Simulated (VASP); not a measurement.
# PmTe (Pm-3m) in VASP: notebook

PmTe is run at these levels: LDA; tasks: single point.

Program: VASP 6.6.1. These are calculated values, not measurements. Logs are shortened: lines on timing, memory, paths and dates and some standing lists are left out, and cuts for length are marked.

### 1 The cell of the first run

Symmetry: Pm-3m, No. 221, cubic system. Conventional cell: a = 3.763 Å, b = 3.763 Å, c = 3.763 Å, α = 90.00°, β = 90.00°, γ = 90.00°. Pm (site symmetry m-3m) has 8 Te at 3.26 Å and 6 Pm at 3.76 Å within 4.3 Å. Te (site symmetry m-3m) has 8 Pm at 3.26 Å and 6 Te at 3.76 Å within 4.3 Å.

### 2 Single point, LDA, collinear spin, ferromagnetic start

Contents of INCAR:

```
SYSTEM = PmTe
PREC = Accurate
ENCUT = 600
EDIFF = 1E-6
ISMEAR = 0
SIGMA = 0.05
LREAL = .False.
LASPH = .True.
NELM = 200
ALGO = Normal
ISIF = 2
LWAVE = .False.
LCHARG = .False.
ISPIN = 2
MAGMOM = 4 0
LORBIT = 11
LMAXMIX = 6
GGA = CA
NBANDS = 22
GGA_COMPAT = .False.
```

Contents of KPOINTS:

```
Automatic mesh
0
Gamma
  5 5 5
  0 0 0
```

Contents of POSCAR:

```
PmTe
1.0
    3.7629149800      0.0000000000      0.0000000000
    0.0000000000      3.7629149800      0.0000000000
    0.0000000000      0.0000000000      3.7629149800
Pm Te
1 1
Direct
    0.0000000000      0.0000000000      0.0000000000
    0.5000000000      0.5000000000      0.5000000000
```

Potentials or basis: VASP PAW PBE potentials, release 64 (Pm, Te).

On the command line:

```console
$ cat potpaw_PBE.64/Pm/POTCAR potpaw_PBE.64/Te/POTCAR > POTCAR
$ mpirun -np 1 vasp_std > vasp.out
```

OUTCAR:

```text
SYSTEM = PmTe
   PREC = Accurate
   ENCUT = 600
   EDIFF = 1E-6
   ISMEAR = 0
   LREAL = .False.
   LASPH = .True.
   NELM = 200
   ISIF = 2
   ISPIN = 2
   LORBIT = 11
   GGA = CA

 ion  position               nearest neighbor table
   1  0.000  0.000  0.000-   2 3.26   2 3.26   2 3.26   2 3.26   2 3.26   2 3.26   2 3.26   2 3.26

   2  0.500  0.500  0.500-   1 3.26   1 3.26   1 3.26   1 3.26   1 3.26   1 3.26   1 3.26   1 3.26

  LATTYP: Found a simple cubic cell.
 ALAT       =     3.7629149800

  Lattice vectors:

 A1 = (   3.7629149800,   0.0000000000,   0.0000000000)
 A2 = (   0.0000000000,   3.7629149800,   0.0000000000)
 A3 = (   0.0000000000,   0.0000000000,   3.7629149800)

Analysis of symmetry for initial positions (statically):
=====================================================================
 Subroutine PRICEL returns:
 Original cell was already a primitive cell.

 Routine SETGRP: Setting up the symmetry group for a
 simple cubic supercell.

 Subroutine GETGRP returns: Found 48 space group operations
 (whereof 48 operations were pure point group operations)
 out of a pool of 48 trial point group operations.

The static configuration has the point symmetry O_h .

Analysis of symmetry for dynamics (positions and initial velocities):
=====================================================================
 Subroutine PRICEL returns:
 Original cell was already a primitive cell.

 Routine SETGRP: Setting up the symmetry group for a
 simple cubic supercell.

 Subroutine GETGRP returns: Found 48 space group operations
 (whereof 48 operations were pure point group operations)
 out of a pool of 48 trial point group operations.

The dynamic configuration has the point symmetry O_h .

Analysis of structural, dynamic, and magnetic symmetry:
=====================================================================
 Subroutine PRICEL returns:
 Original cell was already a primitive cell.

 Routine SETGRP: Setting up the symmetry group for a
 simple cubic supercell.

 Subroutine GETGRP returns: Found 48 space group operations
 (whereof 48 operations were pure point group operations)
 out of a pool of 48 trial point group operations.

The overall configuration has the point symmetry O_h .

 Subroutine INISYM returns: Found 48 space group operations
 (whereof 48 operations are pure point group operations),
 and found     1 'primitive' translations

[... 101 lines left out ...]
  Fermi-wavevector in a.u.,A,eV,Ry     =   1.200301  2.268240 19.602222  1.440723
  Thomas-Fermi vector in A             =   2.336141
   LORBIT       =     11    0 simple, 1 ext, 2 COOP (PROOUT), +10 PAW based schemes
   GGA     = CA    functional components
   LHFCALC =     F    Hartree Fock is set to
   AEXX    =    0.0000 exact exchange contribution
   IVDW    =     0    specifies the selected vdW correction
   LEPSILON=     F    determine dielectric tensor
   LRPA    =     F    only Hartree local field effects (RPA)
 spin polarized calculation
 Gauss-broadening in eV      SIGMA  =   0.05
  energy-cutoff  :      600.00
  volume of cell :       53.28
 maximum number of plane-waves:      1795
 NGX is ok and might be reduce to    30

 number of electron      21.0000004 magnetization       4.8726494

 Free energy of the ion-electron system (eV)
  ---------------------------------------------------
  ext. energy  EPLUGINS =         0.00000000
  ---------------------------------------------------
  free energy    TOTEN  =       -14.65596278 eV

  energy without entropy =      -14.63389902  energy(sigma->0) =      -14.64493090

 E-fermi :   8.3860     XC(G=0): -10.8465

 val. band max:        8.3817828383   @ k =   0.4000   0.4000   0.4000
 cond. band min:       8.4065006659   @ k =   0.4000   0.2000   0.2000
 fundamental gap:      0.0247178276
 Fermi energy:         8.3859715872

 spin component 1

 k-point     1 :       0.0000    0.0000    0.0000
  band No.  band energies     occupation
      1     -29.9952      1.00000
      2     -10.4355      1.00000
      3     -10.4355      1.00000
      4     -10.4355      1.00000
      5      -4.1044      1.00000
      6       7.0935      1.00000
[... 239 lines left out ...]
     21      15.3641      0.00000
     22      16.1169      0.00000
 Fermi energy:         8.3859715872

 spin component 2

 k-point     1 :       0.0000    0.0000    0.0000
  band No.  band energies     occupation
      1     -28.0610      1.00000
      2      -8.9428      1.00000
      3      -8.9428      1.00000
      4      -8.9428      1.00000
      5      -4.0523      1.00000
      6       7.4242      1.00000
[... 239 lines left out ...]
     21      16.0364      0.00000
     22      16.8730      0.00000

------------------------ aborting loop because EDIFF is reached ----------------------------------------

  FORCE on cell =-STRESS in cart. coord.  units (eV):
  Direction    XX          YY          ZZ          XY          YZ          ZX
  --------------------------------------------------------------------------------------
  -------------------------------------------------------------------------------------
  Total        0.5155443      0.5155443      0.5155443     -0.0000000     -0.0000000     -0.0000000
  in kB       15.5025567     15.5025567     15.5025567     -0.0000000     -0.0000000     -0.0000000
  external PRESSURE =      15.5025567 kB  Pullay stress =       0.0000000 kB

 VOLUME and BASIS-vectors are now :
 -----------------------------------------------------------------------------
  energy-cutoff  :      600.00
  volume of cell :       53.28
      direct lattice vectors                 reciprocal lattice vectors
     3.762914980  0.000000000  0.000000000     0.265751420  0.000000000  0.000000000
     0.000000000  3.762914980  0.000000000     0.000000000  0.265751420  0.000000000
     0.000000000  0.000000000  3.762914980     0.000000000  0.000000000  0.265751420

 POSITION                                       TOTAL-FORCE (eV/Angst)
 -----------------------------------------------------------------------------------
      0.00000      0.00000      0.00000         0.000000      0.000000      0.000000
      1.88146      1.88146      1.88146         0.000000      0.000000      0.000000
 -----------------------------------------------------------------------------------
    total drift:                                0.000000     -0.000000     -0.000000

  FREE ENERGIE OF THE ION-ELECTRON SYSTEM (eV)
  ---------------------------------------------------
  free  energy   TOTEN  =       -14.6559627770 eV

  energy  without entropy=      -14.6338990187  energy(sigma->0) =      -14.64493090

 total charge

# of ion       s       p       d       f       tot
--------------------------------------------------
    1        1.997   5.523   0.472   4.450  12.442
    2        1.354   2.131   0.031   0.000   3.516
--------------------------------------------------
tot          3.352   7.654   0.503   4.450  15.959

 magnetization (x)

# of ion       s       p       d       f       tot
--------------------------------------------------
    1       -0.002   0.012   0.137   4.381   4.528
    2       -0.007  -0.077   0.010   0.000  -0.075
--------------------------------------------------
tot         -0.009  -0.065   0.147   4.381   4.453
```

OSZICAR:

```text
N       E                     dE             d eps       ncg     rms          rms(c)
DAV:   1     0.168493245487E+03    0.16849E+03   -0.91191E+03   900   0.144E+03
DAV:   2     0.123583688969E+02   -0.15613E+03   -0.13986E+03   978   0.246E+02
DAV:   3    -0.120452683730E+02   -0.24404E+02   -0.23449E+02  1108   0.997E+01
DAV:   4    -0.136142228187E+02   -0.15690E+01   -0.15570E+01  1292   0.260E+01
DAV:   5    -0.136558320380E+02   -0.41609E-01   -0.41545E-01  1188   0.330E+00    0.281E+01
DAV:   6    -0.199672092739E+02   -0.63114E+01   -0.32557E+01  1158   0.418E+01    0.321E+01
DAV:   7    -0.149538888100E+02    0.50133E+01   -0.19739E+01  1070   0.416E+01    0.132E+01
DAV:   8    -0.148018286317E+02    0.15206E+00   -0.18046E+00  1300   0.104E+01    0.917E+00
DAV:   9    -0.147037599231E+02    0.98069E-01   -0.58549E-01  1190   0.449E+00    0.299E+00
DAV:  10    -0.146612319519E+02    0.42528E-01   -0.20484E-01  1464   0.245E+00    0.122E+00
DAV:  11    -0.146628468540E+02   -0.16149E-02   -0.15226E-02  1308   0.775E-01    0.966E-01
DAV:  12    -0.146559993693E+02    0.68475E-02   -0.12224E-02  1412   0.561E-01    0.464E-01
DAV:  13    -0.146559491767E+02    0.50193E-04   -0.31459E-03  1362   0.319E-01    0.149E-01
DAV:  14    -0.146559599132E+02   -0.10737E-04   -0.18813E-04  1182   0.842E-02    0.872E-02
DAV:  15    -0.146559586754E+02    0.12378E-05   -0.43456E-05  1348   0.523E-02    0.448E-02
DAV:  16    -0.146559634697E+02   -0.47943E-05   -0.91888E-06  1260   0.187E-02    0.257E-02
DAV:  17    -0.146559627770E+02    0.69273E-06   -0.20927E-06   540   0.971E-03
   1 F= -.14655963E+02 E0= -.14644931E+02  d E =-.220638E-01  mag=     4.8720
```

Wall time 36 s (1 thread of Intel Xeon 8481C, shared host); peak memory 0.18 GiB.

What came out:

```
Free energy                                           : -14.6560 eV
Pressure                                              : 1.6 GPa
Net moment                                            : 4.87 μB per cell
Site moments                                          : Pm +4.53; Te -0.07 μB
Valence electrons inside the program's atomic spheres : Pm 12.44; Te 3.52
```

Caveat: the magnetic or orbital state may not be the lowest; the PAW data sets were made with another functional, which shifts forces and pressure a little; spin-orbit coupling is left out, which moves the levels of the heavy elements; semilocal functionals describe open f shells poorly, which spoils levels, moments and volumes. The state reached can hang on the start; a lower one may exist.

### 3 Single point, LDA, collinear spin

Contents of INCAR:

```
PREC     = Accurate       # precision mode
ENCUT    = 600            # plane-wave cutoff, eV
EDIFF    = 1E-6           # SCF threshold, eV
ISMEAR   = 0              # smearing method
SIGMA    = 0.05           # smearing width, eV
LREAL    = F              # projectors in reciprocal space
LASPH    = T              # aspherical terms in the spheres
NELM     = 200            # most SCF steps
ALGO     = Normal         # electronic algorithm
ISIF     = 2              # what is computed and relaxed
LWAVE    = F              # write WAVECAR
LCHARG   = F              # write CHGCAR
ISPIN    = 2              # spin polarisation
MAGMOM   = 4.67 -0.08     # initial moments
LORBIT   = 11             # projections on sites
LMAXMIX  = 6              # l up to which the mixer works
GGA      = CA             # functional
NBANDS   = 22             # bands
GGA_COMPAT= F
```

Contents of KPOINTS:

```
Automatic mesh
0
Gamma
  5 5 5
```

POSCAR is that of step 2.

Potentials or basis: VASP PAW PBE potentials, release 64 (Pm, Te).

On the command line:

```console
$ cat potpaw_PBE.64/Pm/POTCAR potpaw_PBE.64/Te/POTCAR > POTCAR
$ mpirun -np 1 vasp_std > vasp.out
```

Wall time 29 s (1 thread of Intel Xeon (Emerald Rapids), shared host); peak memory 0.18 GiB.

The run converged. Its results:

```yaml
Free_energy: -14.6560 eV
Pressure: 1.6 GPa
Net_moment: 4.87 μB per cell
Site_moments: Pm +4.53; Te -0.07 μB
Valence_electrons_inside_the_program's_atomic_spheres: Pm 12.44; Te 3.52
```

Levels at points of the mesh, in eV from the Fermi level:
Spin up:
```tsv
k point	band 10	band 11	band 12	band 13	band 14	band 15	band 16	band 17
(0.00, 0.00, 0.00)	-1.04	-0.21	-0.21	-0.21	0.14	0.61	0.61	0.61
```
Spin down:
```
           k point  band 5  band 6  band 7  band 8  band 9  band 10  band 11  band 12
(0.00, 0.00, 0.00)  -12.44   -0.96   -0.96   -0.96   -0.43    -0.43     2.50     2.85
```

Caveat: the magnetic or orbital state may not be the lowest; the PAW data sets were made with another functional, which shifts forces and pressure a little; spin-orbit coupling is left out, which moves the levels of the heavy elements; semilocal functionals describe open f shells poorly, which spoils levels, moments and volumes.

### 4 Single point, LDA, collinear spin, ferromagnetic start

Contents of INCAR:

```
SYSTEM = PmTe
PREC = Accurate
ENCUT = 600
EDIFF = 1E-6
ISMEAR = 0
SIGMA = 0.05
LREAL = .False.
LASPH = .True.
NELM = 200
ALGO = Normal
ISIF = 2
LWAVE = .False.
LCHARG = .False.
ISPIN = 2
MAGMOM = 4 0
LORBIT = 11
NUPDOWN = 4.0
LMAXMIX = 6
GGA = CA
NBANDS = 22
GGA_COMPAT = .False.
```

Contents of KPOINTS:

```
Automatic mesh
0
Gamma
  5 5 5
  0 0 0
```

POSCAR is that of step 3.

Potentials or basis: VASP PAW PBE potentials, release 64 (Pm, Te).

On the command line:

```console
$ cat potpaw_PBE.64/Pm/POTCAR potpaw_PBE.64/Te/POTCAR > POTCAR
$ mpirun -np 1 vasp_std > vasp.out
```

OUTCAR:

```text
SYSTEM = PmTe
   PREC = Accurate
   ENCUT = 600
   EDIFF = 1E-6
   ISMEAR = 0
   LREAL = .False.
   LASPH = .True.
   NELM = 200
   ISIF = 2
   ISPIN = 2
   LORBIT = 11
   NUPDOWN = 4.0
   GGA = CA

 ion  position               nearest neighbor table
   1  0.000  0.000  0.000-   2 3.26   2 3.26   2 3.26   2 3.26   2 3.26   2 3.26   2 3.26   2 3.26

   2  0.500  0.500  0.500-   1 3.26   1 3.26   1 3.26   1 3.26   1 3.26   1 3.26   1 3.26   1 3.26

  LATTYP: Found a simple cubic cell.
 ALAT       =     3.7629149800
[... 702 lines left out ...]

 VOLUME and BASIS-vectors are now :
 -----------------------------------------------------------------------------
  energy-cutoff  :      600.00
  volume of cell :       53.28
      direct lattice vectors                 reciprocal lattice vectors
     3.762914980  0.000000000  0.000000000     0.265751420  0.000000000  0.000000000
     0.000000000  3.762914980  0.000000000     0.000000000  0.265751420  0.000000000
     0.000000000  0.000000000  3.762914980     0.000000000  0.000000000  0.265751420

 POSITION                                       TOTAL-FORCE (eV/Angst)
 -----------------------------------------------------------------------------------
      0.00000      0.00000      0.00000         0.000000      0.000000      0.000000
      1.88146      1.88146      1.88146         0.000000      0.000000      0.000000
 -----------------------------------------------------------------------------------
    total drift:                                0.000000     -0.000000     -0.000000

  FREE ENERGIE OF THE ION-ELECTRON SYSTEM (eV)
  ---------------------------------------------------
  free  energy   TOTEN  =       -14.3700833669 eV

  energy  without entropy=      -14.3440261471  energy(sigma->0) =      -14.35705476

 total charge

# of ion       s       p       d       f       tot
--------------------------------------------------
    1        1.995   5.524   0.518   4.368  12.405
    2        1.354   2.115   0.033   0.000   3.503
--------------------------------------------------
tot          3.350   7.639   0.551   4.368  15.908

 magnetization (x)

# of ion       s       p       d       f       tot
--------------------------------------------------
    1       -0.012   0.005  -0.097   4.276   4.171
    2       -0.005  -0.077  -0.004   0.000  -0.086
--------------------------------------------------
tot         -0.017  -0.072  -0.101   4.276   4.086
```

It took 41 s on 1 thread of Intel Xeon 8481C, shared host; peak memory 0.19 GiB.

Results:

- Free energy: -14.3701 eV
- Pressure: 1.0 GPa
- Net moment: 4.00 μB per cell
- Site moments: Pm +4.17; Te -0.09 μB
- Valence electrons inside the program's atomic spheres: Pm 12.40; Te 3.50

Caveat: the magnetic or orbital state may not be the lowest; the PAW data sets were made with another functional, which shifts forces and pressure a little; spin-orbit coupling is left out, which moves the levels of the heavy elements; the total moment is fixed, so each spin has its own Fermi level and the state may be an excited one; semilocal functionals describe open f shells poorly, which spoils levels, moments and volumes. The state reached can hang on the start; a lower one may exist.

### 5 Single point, LDA

Contents of INCAR:

```
SYSTEM = PmTe
PREC = Accurate ; ENCUT = 600
EDIFF = 1E-6 ; ISMEAR = 0
SIGMA = 0.05 ; LREAL = .False.
LASPH = .True. ; NELM = 200
ALGO = Normal ; ISIF = 2
LWAVE = .False. ; LCHARG = .False.
GGA = CA ; NBANDS = 18
GGA_COMPAT = .False. ; LMAXMIX = 6
```

Contents of KPOINTS:

```
regular mesh
0
Gamma
  5 5 5
  0 0 0
```

POSCAR is that of step 4.

On the command line:

```console
$ cat potpaw_PBE.64/Pm/POTCAR potpaw_PBE.64/Te/POTCAR > POTCAR
$ mpirun -np 1 vasp_std > vasp.out
```

It took 12 s on 1 thread of Intel Xeon 8481C, shared host; peak memory 0.16 GiB.

It converged, with:

```yaml
Free_energy: -11.7330 eV
Pressure: -2.4 GPa
Band_gap_on_the_k_mesh: zero (an odd number of electrons rules out a gap without spin polarisation)
```

Levels at points of the mesh, in eV from the Fermi level:
```csv
k point,band 9,band 10,band 11,band 12,band 13,band 14
"(0.00, 0.00, 0.00)",-0.97,-0.97,-0.03,-0.03,-0.03,0.01
```

Caveat: the PAW data sets were made with another functional, which shifts forces and pressure a little; spin-orbit coupling is left out, which moves the levels of the heavy elements; an odd number of electrons without spin polarisation forces a metal; a magnetic or distorted state may lie lower; semilocal functionals describe open f shells poorly, which spoils levels, moments and volumes. Spin polarisation is off, so any magnetic state and its effect on volume and gap are missing.

### 6 Summary

| spin | fixed moment (μB) | gap on the mesh (eV) | pressure (GPa) | moment (μB) |
| --- | --- | --- | --- | --- |
| collinear, ferromagnetic start | - | none | 1.6 | 4.87 |
| collinear | - | none | 1.6 | 4.87 |
| collinear, ferromagnetic start | 4.0 | - | 1.0 | 4.00 |
| off | - | none | -2.4 | - |

Alike in all rows: task single point; level LDA; potentials or basis VASP PAW PBE potentials, release 64 (Pm, Te); cell as given; k mesh 5 × 5 × 5; cutoff (eV) 600; smearing gaussian 0.05 eV.

Caveats: the PAW data sets were made with another functional, which shifts forces and pressure a little; spin-orbit coupling is left out, which moves the levels of the heavy elements; semilocal functionals describe open f shells poorly, which spoils levels, moments and volumes; the magnetic or orbital state may not be the lowest (at least some runs); the total moment is fixed, so each spin has its own Fermi level and the state may be an excited one (at least some runs); an odd number of electrons without spin polarisation forces a metal (at least some runs); a magnetic or distorted state may lie lower (at least some runs).

Total energies depend on the potentials used, so only differences within one code and one set of settings carry meaning.

The gap in the log of VASP goes by the Fermi energy; the results here count the filled bands.